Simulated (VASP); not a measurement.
# CoH3 (R-3c) in VASP: single point with PBE

Aim: the single point of CoH3 with PBE.

Program: VASP 6.6.1. These are calculated values, not measurements. Logs are shortened: lines on timing, memory, paths and dates and some standing lists are left out, and cuts for length are marked.

## 1. The cell of the first run

The structure is trigonal, space group R-3c (No. 167). Conventional cell: a = 3.902 Å, b = 3.902 Å, c = 10.117 Å, α = 90.00°, β = 90.00°, γ = 120.00°. Co (site symmetry -3) has 6 H at 1.58 Å within 2.1 Å. H (site symmetry 2) has 2 Co at 1.58 Å and 8 H at 2.09 to 2.16 Å within 2.2 Å.

The cell was built from a structure type or drawn by symmetry, and may not be a known phase.

## 2. Single point, PBE, collinear spin, ferromagnetic start

INCAR reads:

```
SYSTEM = CoH3
PREC = Accurate ; ENCUT = 520
EDIFF = 1E-6 ; ISMEAR = 0
SIGMA = 0.15 ; LREAL = .FALSE.
LASPH = .TRUE. ; NELM = 150
ALGO = Normal ; ISIF = 2
LWAVE = .FALSE. ; LCHARG = .TRUE.
ISPIN = 2 ; MAGMOM = 3 3 0 0 0 0 0 0
LORBIT = 11 ; LMAXMIX = 4
GGA = PE ; LELF = .TRUE.
LVHAR = .TRUE. ; NBANDS = 26
```

KPOINTS reads:

```
regular mesh
0
G
  4 4 4
  0 0 0
```

POSCAR reads:

```
CoH3
1.0
    1.9508818340      1.1263421535      3.3723586014
   -1.9508818340      1.1263421535      3.3723586014
    0.0000000000     -2.2526843025      3.3723586030
Co H
2 6
Direct
    0.5000000000      0.5000000000      0.5000000000
    0.0000000000      0.0000000000      0.0000000000
    0.4370415295      0.0629584705      0.7500000000
    0.7500000000      0.4370415295      0.0629584705
    0.0629584705      0.7500000000      0.4370415295
    0.5629584705      0.9370415295      0.2500000000
    0.2500000000      0.5629584705      0.9370415295
    0.9370415295      0.2500000000      0.5629584705
```

Potentials or basis: VASP PAW PBE potentials, release 64 (Co, H).

On the command line:

```console
$ cat potpaw_PBE.64/Co/POTCAR potpaw_PBE.64/H/POTCAR > POTCAR
$ mpirun -np 1 vasp_std > vasp.out
```

OUTCAR:

```text
SYSTEM = CoH3
   PREC = Accurate
   ENCUT = 520
   EDIFF = 1E-6
   ISMEAR = 0
   LREAL = .FALSE.
   LASPH = .TRUE.
   NELM = 150
   ISIF = 2
   ISPIN = 2
   LORBIT = 11
   GGA = PE

 ion  position               nearest neighbor table
   1  0.500  0.500  0.500-   3 1.58   6 1.58   5 1.58   8 1.58   7 1.58   4 1.58   2 2.81   2 2.81
                             2 2.81   2 2.81   2 2.81   2 2.81
   2  0.000  0.000  0.000-   3 1.58   6 1.58   4 1.58   7 1.58   5 1.58   8 1.58   1 2.81   1 2.81
                             1 2.81   1 2.81   1 2.81   1 2.81
   3  0.437  0.063  0.750-   1 1.58   2 1.58
   4  0.750  0.437  0.063-   2 1.58   1 1.58
   5  0.063  0.750  0.437-   1 1.58   2 1.58
   6  0.563  0.937  0.250-   1 1.58   2 1.58
   7  0.250  0.563  0.937-   2 1.58   1 1.58
   8  0.937  0.250  0.563-   1 1.58   2 1.58

  LATTYP: Found a trigonal (rhomboedric) cell.
 ALAT       =     4.0555380794
 COS(alpha) =     0.5371982868

  Lattice vectors:

 A1 = (   1.9508818340,   1.1263421535,   3.3723586014)
 A2 = (  -1.9508818340,   1.1263421535,   3.3723586014)
 A3 = (   0.0000000000,  -2.2526843025,   3.3723586030)

Analysis of symmetry for initial positions (statically):
=====================================================================
 Subroutine PRICEL returns:
 Original cell was already a primitive cell.

 Routine SETGRP: Setting up the symmetry group for a
 trigonal (rhombohedral) supercell.

 Subroutine GETGRP returns: Found 12 space group operations
 (whereof  6 operations were pure point group operations)
 out of a pool of 12 trial point group operations.

The static configuration has the point symmetry S_6 .
 The point group associated with its full space group is D_3d.

Analysis of symmetry for dynamics (positions and initial velocities):
=====================================================================
 Subroutine PRICEL returns:
 Original cell was already a primitive cell.

 Routine SETGRP: Setting up the symmetry group for a
 trigonal (rhombohedral) supercell.

 Subroutine GETGRP returns: Found 12 space group operations
 (whereof  6 operations were pure point group operations)
 out of a pool of 12 trial point group operations.

The dynamic configuration has the point symmetry S_6 .
 The point group associated with its full space group is D_3d.

Analysis of structural, dynamic, and magnetic symmetry:
=====================================================================
 Subroutine PRICEL returns:
 Original cell was already a primitive cell.

 Routine SETGRP: Setting up the symmetry group for a
 trigonal (rhombohedral) supercell.

 Subroutine GETGRP returns: Found 12 space group operations
 (whereof  6 operations were pure point group operations)
 out of a pool of 12 trial point group operations.

The overall configuration has the point symmetry S_6 .
 The point group associated with its full space group is D_3d.

 Subroutine INISYM returns: Found 12 space group operations
 (whereof  6 operations are pure point group operations),
 and found     1 'primitive' translations

----------------------------------------------------------------------------------------

                                     Primitive cell

  volume of cell :      44.4617

  direct lattice vectors                    reciprocal lattice vectors
     1.950881834  1.126342153  3.372358601     0.256294354  0.147971615  0.098842790
    -1.950881834  1.126342153  3.372358601    -0.256294354  0.147971615  0.098842790
     0.000000000 -2.252684303  3.372358603     0.000000000 -0.295943229  0.098842790

  length of vectors
     4.055538079  4.055538079  4.055538079     0.312013288  0.312013288  0.312013288

  position of ions in fractional coordinates (direct lattice)
     0.500000000  0.500000000  0.500000000
     0.000000000  0.000000000  0.000000000
     0.437041530  0.062958470  0.750000000
     0.750000000  0.437041530  0.062958470
     0.062958470  0.750000000  0.437041530
     0.562958470  0.937041530  0.250000000
     0.250000000  0.562958470  0.937041530
     0.937041530  0.250000000  0.562958470

  ion indices of the primitive-cell ions
   primitive index   ion index
                 1           1
                 2           2
                 3           3
                 4           4
                 5           5
                 6           6
                 7           7
                 8           8

----------------------------------------------------------------------------------------

 KPOINTS: regular mesh

Automatic generation of k-mesh.
 Grid dimensions read from file:
 generate k-points for:    4    4    4

 Generating k-lattice:

  Cartesian coordinates                     Fractional coordinates (reciprocal lattice)
     0.064073589  0.036992904  0.024710698     0.250000000 -0.000000000 -0.000000000
    -0.064073589  0.036992904  0.024710698    -0.000000000  0.250000000 -0.000000000
     0.000000000 -0.073985807  0.024710698    -0.000000000 -0.000000000  0.250000000

  Length of vectors
     0.078003322  0.078003322  0.078003322

  Shift w.r.t. Gamma in fractional coordinates (k-lattice)
     0.000000000  0.000000000  0.000000000

 Subroutine IBZKPT returns following result:
 ===========================================

 Found     13 irreducible k-points:

 Following reciprocal coordinates:
            Coordinates               Weight
  0.000000  0.000000  0.000000      1.000000
  0.250000  0.000000 -0.000000      6.000000
  0.500000  0.000000 -0.000000      3.000000
  0.250000  0.250000 -0.000000      6.000000
  0.500000  0.250000 -0.000000     12.000000
 -0.250000  0.250000  0.000000      6.000000
  0.500000  0.500000 -0.000000      3.000000
  0.250000  0.250000  0.250000      2.000000
  0.500000  0.250000  0.250000      6.000000
 -0.250000  0.250000  0.250000      6.000000
  0.500000  0.500000  0.250000      6.000000
 -0.250000  0.500000  0.250000      6.000000
  0.500000  0.500000  0.500000      1.000000
   k-points           NKPTS =     13   k-points in BZ     NKDIM =     13   number of bands    NBANDS=     26
   number of dos      NEDOS =    301   number of ions     NIONS =      8
   total plane-waves  NPLWV =  27000
   dimension x,y,z NGX =    30 NGY =   30 NGZ =   30
   dimension x,y,z NGXF=    60 NGYF=   60 NGZF=   60
   ions per type =               2   6
   NGX,Y,Z   is equivalent  to a cutoff of  12.30, 12.30, 12.30 a.u.
   NGXF,Y,Z  is equivalent  to a cutoff of  24.60, 24.60, 24.60 a.u.
 SYSTEM =  CoH3
   PREC   = accura    normal or accurate (medium, high low for compatibility)
   ISTART =      0    job   : 0-new  1-cont  2-samecut
   ICHARG =      2    charge: 1-file 2-atom 10-const
   ISPIN  =      2    spin polarized calculation?
   LNONCOLLINEAR =      F non collinear calculations
   LSORBIT =      F    spin-orbit coupling
   LASPH  =      T    aspherical Exc in radial PAW
   ENCUT  =  520.0 eV  38.22 Ry    6.18 a.u.   7.54  7.54  7.54*2*pi/ulx,y,z
   NELM   =    150;   NELMIN=  2; NELMDL= -5     # of ELM steps
   EDIFF  = 0.1E-05   stopping-criterion for ELM
   LREAL  =      F    real-space projection
   EDIFFG = 0.1E-04   stopping-criterion for IOM
   NSW    =      0    number of steps for IOM
   IBRION =     -1    ionic relax: 0-MD 1-quasi-New 2-CG
   NFREE  =      0    steps in history (QN), initial steepest desc. (CG)
   ISIF   =      2    stress and relaxation
   ISYM   =      2    0-nonsym 1-usesym 2-fastsym
   POTIM  = 0.5000    time-step for ionic-motion
   TEBEG  =    0.0;   TEEND  =   0.0 temperature during run
   PSTRESS=    0.0 pullay stress
   NELECT =      24.0000    total number of electrons
   NUPDOWN=      -1.0000    fix difference up-down
   EMIN   =  10.00;   EMAX   =-10.00  energy-range for DOS
   EFERMI =   0.00;   METHOD = LEGACY
   ISMEAR =     0;   SIGMA  =   0.15  broadening in eV -4-tet -1-fermi 0-gaus
   EFERMI_NEDOS =   21; number of points for ismear=-14 and -15
   IALGO  =     38    algorithm
   IMIX   =      4    mixing-type and parameters
     AMIX     =   0.40;   BMIX     =  1.00
     AMIX_MAG =   1.60;   BMIX_MAG =  1.00
  volume/ion in A,a.u.               =       5.56        37.51
  Fermi-wavevector in a.u.,A,eV,Ry     =   1.332958  2.518925 24.174520  1.776777
  Thomas-Fermi vector in A             =   2.461853
   LORBIT       =     11    0 simple, 1 ext, 2 COOP (PROOUT), +10 PAW based schemes
   GGA     = PE    functional components
   LHFCALC =     F    Hartree Fock is set to
   AEXX    =    0.0000 exact exchange contribution
   IVDW    =     0    specifies the selected vdW correction
   LEPSILON=     F    determine dielectric tensor
   LRPA    =     F    only Hartree local field effects (RPA)
 spin polarized calculation
 Gauss-broadening in eV      SIGMA  =   0.15
  energy-cutoff  :      520.00
  volume of cell :       44.46
 maximum number of plane-waves:      1219
   NGX = 15   NGY = 15   NGZ = 15

 number of electron      23.9999998 magnetization       0.0006533

 number of electron      23.9999998 magnetization      -0.0001656

 Free energy of the ion-electron system (eV)
  ---------------------------------------------------
  ext. energy  EPLUGINS =         0.00000000
  ---------------------------------------------------
  free energy    TOTEN  =       -32.00682106 eV

  energy without entropy =      -31.99431612  energy(sigma->0) =      -32.00056859

 E-fermi :   4.1655     XC(G=0): -11.3998

 val. band max:        4.0311899448   @ k =   0.0000   0.0000   0.0000
 cond. band min:       4.2534886547   @ k =   0.5000   0.5000  -0.0000
 fundamental gap:      0.2222987099
 Fermi energy:         4.1654539989

 spin component 1

 k-point     1 :       0.0000    0.0000    0.0000
  band No.  band energies     occupation
      1      -6.2639      1.00000
      2      -0.8625      1.00000
      3      -0.8625      1.00000
      4       2.1731      1.00000
      5       2.1731      1.00000
      6       2.1900      1.00000
[... 16 lines left out ...]
     23      17.5226      0.00000
     24      17.5226      0.00000
[... 300 lines left out ...]
      1      -3.1819      1.00000
      2      -3.1819      1.00000
      3       0.4854      1.00000
      4       0.4854      1.00000
      5       0.4854      1.00000
      6       0.4854      1.00000
[... 16 lines left out ...]
     23      20.5186      0.00000
     24      20.5186      0.00000
 Fermi energy:         4.1654539989

 spin component 2

 k-point     1 :       0.0000    0.0000    0.0000
  band No.  band energies     occupation
      1      -6.2639      1.00000
      2      -0.8626      1.00000
      3      -0.8626      1.00000
      4       2.1731      1.00000
      5       2.1731      1.00000
      6       2.1899      1.00000
[... 16 lines left out ...]
     23      17.5225      0.00000
     24      17.5225      0.00000
[... 300 lines left out ...]
      1      -3.1820      1.00000
      2      -3.1820      1.00000
      3       0.4853      1.00000
      4       0.4853      1.00000
      5       0.4853      1.00000
      6       0.4853      1.00000
[... 16 lines left out ...]
     23      20.5186      0.00000
     24      20.5186      0.00000
 [bands above 24 left out]

------------------------ aborting loop because EDIFF is reached ----------------------------------------

  FORCE on cell =-STRESS in cart. coord.  units (eV):
  Direction    XX          YY          ZZ          XY          YZ          ZX
  --------------------------------------------------------------------------------------
  -------------------------------------------------------------------------------------
  Total       -0.2037887     -0.2037887     -0.1183541      0.0000000      0.0000000      0.0000000
  in kB       -7.3435227     -7.3435227     -4.2648880      0.0000000      0.0000000      0.0000000
  external PRESSURE =      -6.3173111 kB  Pullay stress =       0.0000000 kB

 VOLUME and BASIS-vectors are now :
 -----------------------------------------------------------------------------
  energy-cutoff  :      520.00
  volume of cell :       44.46
      direct lattice vectors                 reciprocal lattice vectors
     1.950881834  1.126342153  3.372358601     0.256294354  0.147971615  0.098842790
    -1.950881834  1.126342153  3.372358601    -0.256294354  0.147971615  0.098842790
     0.000000000 -2.252684303  3.372358603     0.000000000 -0.295943229  0.098842790

 POSITION                                       TOTAL-FORCE (eV/Angst)
 -----------------------------------------------------------------------------------
      0.00000      0.00000      5.05854        -0.000000      0.000000     -0.000000
      0.00000      0.00000      0.00000         0.000000      0.000000     -0.000000
      0.72979     -1.12634      4.21545         0.014539     -0.000000     -0.000000
      0.61054      1.19519      4.21545        -0.007270      0.012591     -0.000000
     -1.34034     -0.06885      4.21545        -0.007270     -0.012591      0.000000
     -0.72979      1.12634      5.90163        -0.014539     -0.000000      0.000000
     -0.61054     -1.19519      5.90163         0.007270     -0.012591      0.000000
      1.34034      0.06885      5.90163         0.007270      0.012591     -0.000000
 -----------------------------------------------------------------------------------
    total drift:                               -0.000000      0.000000      0.000000

  FREE ENERGIE OF THE ION-ELECTRON SYSTEM (eV)
  ---------------------------------------------------
  free  energy   TOTEN  =       -32.0068210647 eV

  energy  without entropy=      -31.9943161249  energy(sigma->0) =      -32.00056859

 total charge

# of ion       s       p       d       tot
------------------------------------------
    1        0.461   0.630   7.418   8.509
    2        0.461   0.630   7.418   8.509
    3        0.540   0.023   0.000   0.563
    4        0.540   0.023   0.000   0.563
    5        0.540   0.023   0.000   0.563
    6        0.540   0.023   0.000   0.563
    7        0.540   0.023   0.000   0.563
    8        0.540   0.023   0.000   0.563
--------------------------------------------------
tot          4.160   1.397  14.837  20.394

 magnetization (x)

# of ion       s       p       d       tot
------------------------------------------
    1       -0.000   0.000  -0.000  -0.000
    2       -0.000   0.000  -0.000  -0.000
    3        0.000  -0.000   0.000   0.000
    4        0.000  -0.000   0.000   0.000
    5        0.000  -0.000   0.000   0.000
    6        0.000  -0.000   0.000   0.000
    7        0.000  -0.000   0.000   0.000
    8        0.000  -0.000   0.000   0.000
--------------------------------------------------
tot          0.000  -0.000  -0.000  -0.000
```

Run time: 60 s. Hardware: 1 thread of AMD EPYC 7R43 (Zen 3), shared host; peak memory 0.16 GiB.

Results:

| Property | Result |
| --- | --- |
| Free energy | -32.0068 eV |
| Pressure | -0.6 GPa |
| Largest force | 0.015 eV/Å |
| Band gap on the k mesh | zero (filled and empty bands overlap) |
| Net moment | 0.00 μB per cell |
| Valence electrons inside the program's atomic spheres | Co 8.51; H 0.56 |

Forces on the atoms (eV/Å):
```
Co   0.000  0.000  0.000
Co   0.000  0.000  0.000
H    0.015  0.000  0.000
H   -0.007  0.013  0.000
H   -0.007 -0.013  0.000
H   -0.015  0.000  0.000
H    0.007 -0.013  0.000
H    0.007  0.013  0.000
```

Stress tensor (GPa, compression positive):
```
-0.73  0.00  0.00
 0.00 -0.73  0.00
 0.00  0.00 -0.43
```

Caveat: the k points lie up to 0.49 Å⁻¹ apart.
